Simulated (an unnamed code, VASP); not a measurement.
## Rb: VASP beside the unnamed code

Contents of INCAR:

```
ALGO     = Fast           # electronic algorithm
EDIFF    = 1E-6           # SCF threshold, eV
ENCUT    = 520            # plane-wave cutoff, eV
GGA      = PS             # functional
ISIF     = 2              # what is computed and relaxed
ISMEAR   = 0              # smearing method
LASPH    = True           # aspherical terms in the spheres
LCHARG   = True           # write CHGCAR
LELF     = True           # ELF
LREAL    = False          # projectors in reciprocal space
LVHAR    = True         
LWAVE    = False          # write WAVECAR
NBANDS   = 10             # bands
NELM     = 100            # most SCF steps
PREC     = Accurate       # precision mode
SIGMA    = 0.15           # smearing width, eV
```

File KPOINTS:

```
k-points
0
Gamma
  12 12 12
```

Contents of POSCAR:

```
Rb
1.0
   -2.8060000000      2.9374611000      2.9374611000
    2.8060000000     -2.6745389000      2.6745389000
    2.8060000000      2.6745389000     -2.6745389000
Rb
1
Direct
    0.0000000000      0.0000000000      0.0000000000
```

Input for the unnamed code:

```yaml
crystal:
  lattice:
    - [-2.806, 2.9374611, 2.9374611]
    - [2.806, -2.6745389, 2.6745389]
    - [2.806, 2.6745389, -2.6745389]
  atoms:
    - { symbol: Rb, position: [0.0, 0.0, 0.0] }
basis:
  ecutwfc: 420
kpoints:
  mp_grid: { grid: [12, 12, 12] }
hamiltonian:
  xc: pbesol
scf:
  occupations: { method: gaussian, width: 0.15 }
output:
  forces: true
  stress: true
  eigenvalues: true
```

Change from the starting cell: strain +0.0937 x Voigt [0, 0, 0, 1, 0, 0], atoms carried along.

Alike in both runs: task single point; functional PBEsol; k mesh 12 × 12 × 12; occupations gaussian, width 0.15 eV; no spin polarisation.

|  | VASP | unnamed code |
| --- | --- | --- |
| version | VASP 6.6.1 | unnamed code |
| potentials or method | VASP PAW PBE potentials, release 64 (Rb_sv) | scalar-relativistic, plane waves, PAW |
| plane-wave cutoff (eV) | 520 | 420 |
| valence electrons in the cell | 9 | 9 |

|  | VASP | unnamed code | unnamed code less VASP |
| --- | --- | --- | --- |
| gap on the k mesh at the Fermi level (eV) | none | none | - |
| pressure (GPa) | 0.0 | 0.0 | 0.00 |
| traceless stress, the component that is largest in VASP (GPa) | -0.18 | -0.18 | 0.000 |

VASP's potentials were made for PBE, not for PBEsol. A gap of «none» marks a metal or a gap that the smearing closes. The functional is the same, so the differences come from potentials, cutoffs and numerics.

Time and hardware:

- unnamed code: 12 s of wall time on 1 thread of an Arm Neoverse V1, started by `dft run input.yaml --threads 1 --pin off --max-ram 2560MiB --backend cpu --events-out ev --progress --plain --runs-dir out`.

Each run was timed once on a host shared with other jobs, which can slow it. A time includes anything else that the run computed. The unnamed code was a development build. These times show the scale of the cost.
